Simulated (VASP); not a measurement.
Set up this calculation in VASP 6.6.1, as the native input.

```
Task                   : relaxation of cell and atoms
Functional             : PBE
Potentials or basis    : VASP PAW PBE potentials, release 64 (Zn, Te, O)
Cutoff                 : 600 eV
k mesh                 : 6 × 6 × 4
Occupations            : gaussian, width 0.02 eV
Spin                   : no spin polarisation
Dipole correction      : no
Further INCAR settings : ALGO = Normal; EDIFF = 1e-06; IBRION = 2; EDIFFG = -0.01; NSW = 100; ISIF = 3
```

The structure of Zn4Te3O lies in POSCAR:

```
Zn4Te3O
1.0
    3.0367106526     -3.0585506461      0.0000000000
    3.0367106526      3.0585506461      0.0000000000
   -0.1098532112      0.0000000000     11.2427710328
Zn Te O
4 3 1
Direct
    0.9897901647      0.3722876069      0.5997299023
    0.6277123931      0.0102098353      0.4002700977
    0.4846180577      0.0304678906      0.8624073760
    0.9695321094      0.5153819423      0.1375926240
    0.4876708136      0.5216101235      0.7220998249
    0.4783898765      0.5123291864      0.2779001751
    0.9868940693      0.0131059307      0.0000000000
    0.9725417953      0.0274582047      0.5000000000
```

These files were run (other wordings do the same):

INCAR

```
PREC = Accurate
ENCUT = 600
EDIFF = 1E-6
ISMEAR = 0
SIGMA = 0.02
LREAL = False
LASPH = True
NELM = 60
ALGO = Normal
ISIF = 3
LWAVE = False
LCHARG = False
GGA = PE
IBRION = 2
NSW = 100
EDIFFG = -0.01
KPAR = 4
```

KPOINTS

```
regular mesh
0
Gamma
  6 6 4
```

Potentials or basis: VASP PAW PBE potentials, release 64 (Zn, Te, O).

Launch:

```bash
$ cat potpaw_PBE.64/Zn/POTCAR potpaw_PBE.64/Te/POTCAR potpaw_PBE.64/O/POTCAR > POTCAR
$ mpirun -np 4 vasp_std > vasp.out
```

It gave:

| Quantity | Value |
| --- | --- |
| Relaxed volume | 25.90 Å³/atom |
| Relaxed cell | a = 4.287 Å, b = 4.287 Å, c = 11.276 Å, α = 90.16°, β = 90.16°, γ = 90.29° |
| Space group after relaxing (to 0.1 Å) | C2 (No. 5) |
| Energy gained by relaxing | 0.7 meV/atom |
| Ionic steps | 26 |
| Pressure after relaxing | 0.0 GPa |
| Largest force after relaxing | 0.010 eV/Å |
| Band gap on the k mesh | 1.04 eV |

Caveat: spin-orbit coupling is left out, which moves the levels of the heavy elements.

Run time: 24 min on 4 MPI ranks on Oxide Virtual Turin-like Processor, with other jobs on the host, peak memory 0.65 GiB a rank.
